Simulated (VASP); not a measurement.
Write the native input for VASP 6.6.1 that does the following.

| Quantity | Value |
| --- | --- |
| Task | single point |
| Functional | PBE |
| Potentials or basis | VASP PAW PBE potentials, release 64 (Hf_pv, Cl) |
| Cutoff | 520 eV |
| k mesh | 1 × 1 × 1 |
| Occupations | gaussian, width 0.01 eV |
| Spin | no spin polarisation |
| Dipole correction | no |
| Further INCAR settings | ALGO = Normal; EDIFF = 1e-06; NBANDS = 27 |

The structure of HfCl4 (Hf(Cl)4) lies in POSCAR:

```
HfCl4
1.0
   11.6900000000      0.0000000000      0.0000000000
    0.0000000000     11.6900000000      0.0000000000
    0.0000000000      0.0000000000     11.6900000000
Hf Cl
1 4
Direct
    0.5001137700      0.5001137700      0.5001137700
    0.6152831500      0.6152831500      0.6152831500
    0.3849444000      0.3849444000      0.6152831500
    0.6152831500      0.3849444000      0.3849444000
    0.3849444000      0.6152831500      0.3849444000
```

The input as run:

INCAR

```
ALGO = Normal
EDIFF = 1E-6
ENCUT = 520
GGA = PE
ISIF = 2
ISMEAR = 0
LASPH = True
LCHARG = False
LREAL = False
LWAVE = False
NBANDS = 27
NELM = 100
PREC = Accurate
SIGMA = 0.01
```

KPOINTS

```
k-points
0
Gamma
  1 1 1
```

Potentials or basis: VASP PAW PBE potentials, release 64 (Hf_pv, Cl).

The run is started by

```bash
$ cat potpaw_PBE.64/Hf_pv/POTCAR potpaw_PBE.64/Cl/POTCAR > POTCAR
$ mpirun -np 1 vasp_gam > vasp.out
```

Results of the run:

| Property | Result |
| --- | --- |
| Largest force | 0.410 eV/Å |
| Gap between the frontier levels | 5.21 eV |

Caveat: spin-orbit coupling is left out, which moves the levels of the heavy elements.

Wall time 110 s on 1 thread of Intel(R) Xeon(R) Platinum 8488C (Sapphire Rapids), with other jobs on the host, peak memory 1.2 GiB.
